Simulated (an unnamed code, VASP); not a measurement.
## F: VASP beside the unnamed code

INCAR

```
PREC = Accurate ; ENCUT = 520
EDIFF = 1E-7 ; ISMEAR = -1
SIGMA = 0.05 ; LREAL = F
LASPH = T ; NELM = 60
ALGO = Normal ; ISIF = 2
LWAVE = F ; LCHARG = T
LELF = T ; LVHAR = T
NBANDS = 22
```

KPOINTS

```
regular mesh
0
Gamma
  11 11 5
```

POSCAR

```
F
1.0
    2.5048948725     -1.5645935486      0.2572233799
    2.5048948725      1.5645935486      0.2572233799
   -0.7322946802      0.0000000000      6.2333091137
F
4
Direct
    0.8967117595      0.6044793703      0.1022110163
    0.3955206297      0.1032882405      0.3977889837
    0.1032882405      0.3955206297      0.8977889837
    0.6044793703      0.8967117595      0.6022110163
```

Input for the unnamed code:

```yaml
crystal:
  lattice:
    - [2.5048948725, -1.5645935486, 0.2572233799]
    - [2.5048948725, 1.5645935486, 0.2572233799]
    - [-0.7322946802, 0.0, 6.2333091137]
  atoms:
    - { symbol: F, position: [0.8967117595, 0.6044793703, 0.1022110163] }
    - { symbol: F, position: [0.3955206297, 0.1032882405, 0.3977889837] }
    - { symbol: F, position: [0.1032882405, 0.3955206297, 0.8977889837] }
    - { symbol: F, position: [0.6044793703, 0.8967117595, 0.6022110163] }
hamiltonian:
  xc: lda
  pseudopotentials:
    kind: paw
    paw:
      F: "pseudopotentials/F.paw"
basis:
  ecutwfc: 420
  fft_grid_basis: typed
kpoints:
  mp_grid: { grid: [11, 11, 5], shift: [0, 0, 0] }
magnetization:
  spin_polarized: false
scf:
  occupations: { method: fermi_dirac, width: 0.05 }
output:
  stress: true
```

Alike in both runs: task single point; functional LDA; k mesh 11 × 11 × 5; occupations fermi-dirac, width 0.05 eV; no spin polarisation.

|  | VASP | unnamed code |
| --- | --- | --- |
| version | VASP 6.6.1 | unnamed code |
| potentials or method | VASP PAW LDA potentials, release 64 (F), cutoff 520 eV | plane waves (420 eV) with PAW, scalar-relativistic |
| valence electrons in the cell | 28 | 28 |

VASP gave:

| Item | Value |
| --- | --- |
| pressure (GPa) | -4.2 |
| traceless stress, the component that is largest in VASP (GPa) | -3.47 |

Task: What did the unnamed code give for the same quantities?

Result: Pressure (GPa): -5.0; traceless stress, the component that is largest in VASP (GPa): -5.49.

LDA's correlation is that of Perdew and Zunger in VASP and of Perdew and Wang (1992) in the unnamed code.
